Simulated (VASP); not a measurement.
## Hf3TiN4: single point with PBE

Hf3TiN4:

```
CELL_PARAMETERS angstrom
4.49046 0.00000 0.00000
0.00000 4.49046 0.00000
0.00000 0.00000 4.49046
ATOMIC_POSITIONS crystal
Hf 0.50000 0.00000 0.00000
Hf 0.00000 0.00000 0.50000
Hf 0.00000 0.50000 0.00000
Ti 0.50000 0.50000 0.50000
N 0.00000 0.50000 0.50000
N 0.50000 0.50000 0.00000
N 0.00000 0.00000 0.00000
N 0.50000 0.00000 0.50000
```

```
Program                : VASP 6.6.1
Task                   : single point
Functional             : PBE
Potentials or basis    : VASP PAW PBE potentials, release 64 (Hf_pv, Ti_sv, N)
Cutoff                 : 520 eV
k mesh                 : 4 × 4 × 4
Occupations            : gaussian, width 0.1 eV
Spin                   : collinear spin
Starting moments       : [0.0, 0.0, 0.0, 1.0, 0.0, 0.0, 0.0, 0.0] μB
Dipole correction      : no
Further INCAR settings : ALGO = Normal; EDIFF = 1e-06; NBANDS = 45
```

```yaml
Pressure: -2.1 GPa
Band_gap_on_the_k_mesh: zero (filled and empty bands overlap)
Net_moment: 0.00 μB per cell
Valence_electrons_inside_the_program's_atomic_spheres: Hf 8.62; Ti 10.23; N 3.73, 3.77 (each value once)
```

Levels at points of the mesh, in eV from the Fermi level:
Spin up:
```csv
k point,band 28,band 29,band 30,band 31,band 32,band 33,band 34,band 35
"(0.00, 0.00, 0.00)",-3.21,-3.21,-2.60,-2.60,-2.60,-0.33,-0.33,-0.33
"(0.50, 0.00, 0.00)",-3.47,-3.47,-2.25,-1.95,0.66,0.66,1.26,1.54
"(0.50, 0.50, 0.00)",-4.76,-4.76,0.81,0.81,1.41,1.82,2.04,2.21
"(0.50, 0.50, 0.50)",-5.17,-5.17,1.42,1.42,1.42,3.67,3.67,3.67
```
Spin down:
```tsv
k point	band 28	band 29	band 30	band 31	band 32	band 33	band 34	band 35
(0.00, 0.00, 0.00)	-3.21	-3.21	-2.60	-2.60	-2.60	-0.33	-0.33	-0.33
(0.50, 0.00, 0.00)	-3.47	-3.47	-2.25	-1.95	0.66	0.66	1.26	1.54
(0.50, 0.50, 0.00)	-4.76	-4.76	0.81	0.81	1.41	1.82	2.04	2.21
(0.50, 0.50, 0.50)	-5.17	-5.17	1.42	1.42	1.42	3.67	3.67	3.67
```

Run time: 3.3 min on 1 thread of AMD EPYC 7R13, with other jobs on the host, peak memory 0.28 GiB.

Caveat: spin-orbit coupling is left out, which moves the levels of the heavy elements.
